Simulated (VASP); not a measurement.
A run of VASP 6.6.1 is set up as follows.

File INCAR:

```
SYSTEM = C
PREC = Accurate
ENCUT = 520
EDIFF = 1E-6
ISMEAR = -1
SIGMA = 0.05
LREAL = .FALSE.
LASPH = .TRUE.
NELM = 100
ALGO = Normal
ISIF = 2
LWAVE = .FALSE.
LCHARG = .TRUE.
GGA = RE
LELF = .TRUE.
LVHAR = .TRUE.
NBANDS = 36
```

Contents of KPOINTS:

```
regular mesh
0
G
  12 12 3
  0 0 0
```

POSCAR

```
C
1.0
    2.5388031358      0.0000000000      0.0000000000
   -1.2694015679      2.1986680108      0.0000000000
    0.0000000000      0.0000000000     12.4375282125
C
12
Direct
    0.6666666667      0.3333333333      0.3541700000
    0.3333333333      0.6666666667      0.8541700000
    0.6666666667      0.3333333333      0.1458300000
    0.3333333333      0.6666666667      0.6458300000
    0.6666666667      0.3333333333      0.4791700000
    0.3333333333      0.6666666667      0.9791700000
    0.6666666667      0.3333333333      0.0208300000
    0.3333333333      0.6666666667      0.5208300000
    0.0000000000      0.0000000000      0.8125000000
    0.0000000000      0.0000000000      0.3125000000
    0.0000000000      0.0000000000      0.6875000000
    0.0000000000      0.0000000000      0.1875000000
```

Potentials or basis: VASP PAW PBE potentials, release 64 (C).

Launch:

```sh
$ cat potpaw_PBE.64/C/POTCAR > POTCAR
$ mpirun -np 1 vasp_std > vasp.out
```

(1) What does it give for the pressure?

(2) Estimate the largest force.

(3) Predict the band gap on the k mesh.

Results:

(1) -1.3 GPa.

(2) 0.320 eV/Å.

(3) 4.32 eV (least direct gap 5.25 eV).

Caveat: the stress differs along the axes, from -4 to 4 GPa; the PAW data sets were made with another functional, which shifts forces and pressure a little.

Cost: the revPBE single point behind this (12 atoms in its input) took 72 s of wall time on one MPI rank of AMD EPYC 7R13 (Zen 3). The host was shared with other jobs.
